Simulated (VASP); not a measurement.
ZnSe4: relaxation of cell and atoms with PBE

The system is ZnSe4.

```
Zn Se
1.0
    -3.12660    3.12660    3.12660
     3.12660   -3.12660    3.12660
     3.12660    3.12660   -3.12660
Zn Se
1 4
Cartesian
  0.0000 0.0000 0.0000
  1.5633 1.5633 -1.5633
  -1.5633 1.5633 1.5633
  1.5633 1.5633 1.5633
  1.5633 -1.5633 1.5633
```

The cell was generated, and may not be a known phase.

```yaml
Program: VASP 6.6.1
Task: relaxation of cell and atoms
Functional: PBE
Potentials_or_basis: VASP PAW PBE potentials, release 64 (Zn, Se)
Cutoff: 500 eV
k_mesh: 4 × 4 × 4
Occupations: gaussian, width 0.2 eV
Spin: no spin polarisation
Dipole_correction: no
Further_INCAR_settings: ALGO = Normal; EDIFF = 1e-07; IBRION = 2; EDIFFG = -0.08; NSW = 36; ISIF = 3
```

| Item | Value |
| --- | --- |
| Relaxed volume | 23.29 Å³/atom |
| Relaxed cell | a = 5.328 Å, b = 5.328 Å, c = 5.328 Å, α = 109.47°, β = 109.47°, γ = 109.47° |
| Space group after relaxing (to 0.1 Å) | Im-3m (No. 229) |
| Energy gained by relaxing | 9.9 meV/atom |
| Ionic steps | 3 |
| Pressure after relaxing | 0.0 GPa |
| Band gap on the k mesh | zero (bands 18 and 19 overlap by 3.12 eV) |

The path:
| step | energy change (eV) | largest force (eV/Å) | pressure (GPa) | volume (Å³) |
| --- | --- | --- | --- | --- |
| 1 | 0.0000 | 0.0000 | -2.61 | 122.26 |
| 2 | -0.0478 | 0.0000 | 0.58 | 115.36 |
| 3 | -0.0497 | 0.0000 | 0.00 | 116.43 |

Final structure:
```yaml
crystal:
  lattice:
    - [-3.07610, 3.07610, 3.07610]
    - [3.07610, -3.07610, 3.07610]
    - [3.07610, 3.07610, -3.07610]
  atoms:
    - { symbol: Zn, position: [0.00000, 0.00000, 0.00000] }
    - { symbol: Se, position: [0.00000, 0.00000, 0.50000] }
    - { symbol: Se, position: [0.50000, 0.00000, 0.00000] }
    - { symbol: Se, position: [0.50000, 0.50000, 0.50000] }
    - { symbol: Se, position: [0.00000, 0.50000, 0.00000] }
```

Levels at points of the mesh, in eV from the Fermi level:
```
           k point  band 13  band 14  band 15  band 16  band 17  band 18  band 19  band 20  band 21  band 22
(0.00, 0.00, 0.00)    -4.04    -4.04    -4.04    -1.67     0.26     0.26     0.26     1.67     2.38     2.38
(0.50, 0.00, 0.00)    -3.05    -2.55    -2.42    -2.34    -1.40    -1.26    -1.23     1.16     1.32     2.91
(0.50, 0.50, 0.50)    -2.84    -2.84    -2.84     1.26     1.26     1.26     1.54     1.54     1.54     3.55
```

It took 86 s on 1 thread of Intel Xeon 8481C, on a shared host, peak memory 0.25 GiB.
